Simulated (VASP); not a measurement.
# CoCN: single point with PBE

CoCN:

```
Co C N
1.0
     1.40199    0.80944    3.60704
    -1.40199    0.80944    3.60704
     0.00000   -1.61888    3.60704
Co C N
1 1 1
Cartesian
  0.0000 0.0000 10.7940
  0.0000 0.0000 6.0070
  0.0000 0.0000 4.7414
```

```json
{
 "Program": "VASP 6.6.1",
 "Task": "single point",
 "Functional": "PBE",
 "Potentials or basis": "VASP PAW PBE potentials, release 64 (Co, C, N)",
 "Cutoff": "600 eV",
 "k mesh": "3 × 3 × 3",
 "Occupations": "gaussian, width 0.1 eV",
 "Spin": "no spin polarisation",
 "Dipole correction": "no",
 "Further INCAR settings": "ALGO = Normal; EDIFF = 1e-06; NBANDS = 16"
}
```

```
Pressure               : 2.5 GPa
Largest force          : 0.748 eV/Å
Band gap on the k mesh : zero (band 9 reaches 8.33 eV, above the bottom of band 10 at 6.83 eV)
```

Forces on the atoms (eV/Å):
```
Co   0.000  0.000 -0.249
C    0.000  0.000  0.748
N    0.000  0.000 -0.499
```

Stress tensor (GPa, compression positive):
```
-1.06  0.00  0.00
 0.00 -1.06  0.00
 0.00  0.00  9.60
```

Levels at points of the mesh, in eV from the Fermi level:
| k point | band 5 | band 6 | band 7 | band 8 | band 9 | band 10 | band 11 | band 12 | band 13 | band 14 |
| --- | --- | --- | --- | --- | --- | --- | --- | --- | --- | --- |
| (0.00, 0.00, 0.00) | -3.41 | -2.21 | -2.21 | -1.49 | -1.43 | -1.43 | 6.46 | 6.46 | 10.22 | 10.95 |

It took 8.9 s on 1 thread of Intel Xeon 6975P-C, with other jobs on the host, peak memory 0.17 GiB.

Caveat: the k points lie up to 0.88 Å⁻¹ apart; the run has no spin polarisation. Spin polarisation is off, so any magnetic state and its effect on volume and gap are missing.
